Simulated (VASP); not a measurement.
Runs of VASP 6.6.1 on WC. The structure is that of space group P-6m2 (No. 187), or close to it. The cells are those of the table. 

```tsv
cell	gap on the mesh (eV)	pressure (GPa)
a = 2.805, b = 2.805, c = 2.961 Å, angles 90.0, 90.0, 120.0°, 2 atoms	none	17.6
a = 2.922, b = 2.922, c = 2.733 Å, angles 90.0, 90.0, 120.0°, 2 atoms	none	(a)
a = 2.805, b = 2.805, c = 3.075 Å, angles 90.0, 90.0, 120.0°, 2 atoms	none	2.1
a = 3.039, b = 3.039, c = 2.733 Å, angles 90.0, 90.0, 120.0°, 2 atoms	none	-7.5
a = 3.156, b = 3.156, c = 2.619 Å, angles 90.0, 90.0, 120.0°, 2 atoms	none	(b)
```

Alike in all rows: task single point; level PBE; potentials or basis VASP PAW PBE potentials, release 64 (W_sv, C); no spin polarisation; k mesh 24 × 24 × 22; cutoff (eV) 520; smearing gaussian 0.15 eV.

Q: Fill in the values left out.

A: (a) 20.9; (b) -9.5.

Caveats: spin-orbit coupling is left out, which moves the levels of the heavy elements; the stress differs along the axes, from -21 to 37 GPa (at least some runs); the stress differs along the axes, from 9 to 44 GPa (at least some runs); the stress differs along the axes, from -50 to 28 GPa (at least some runs); the stress differs along the axes, from -25 to 27 GPa (at least some runs); the stress differs along the axes, from -42 to 56 GPa (at least some runs).

A k mesh can miss the band edges, and the runs leave out spin-orbit coupling on W.

A gap of «none» marks levels without a gap at the run's occupations.

Run times: 5 timed runs behind this (PBE single point; inputs of 2 atoms) needed 77 to 95 s of wall time each (median 84 s), on one MPI rank of Intel Xeon Platinum 8488C (Sapphire Rapids). Launch command: `mpirun -np 1 vasp_std > vasp.out`. The hosts were shared with other jobs.
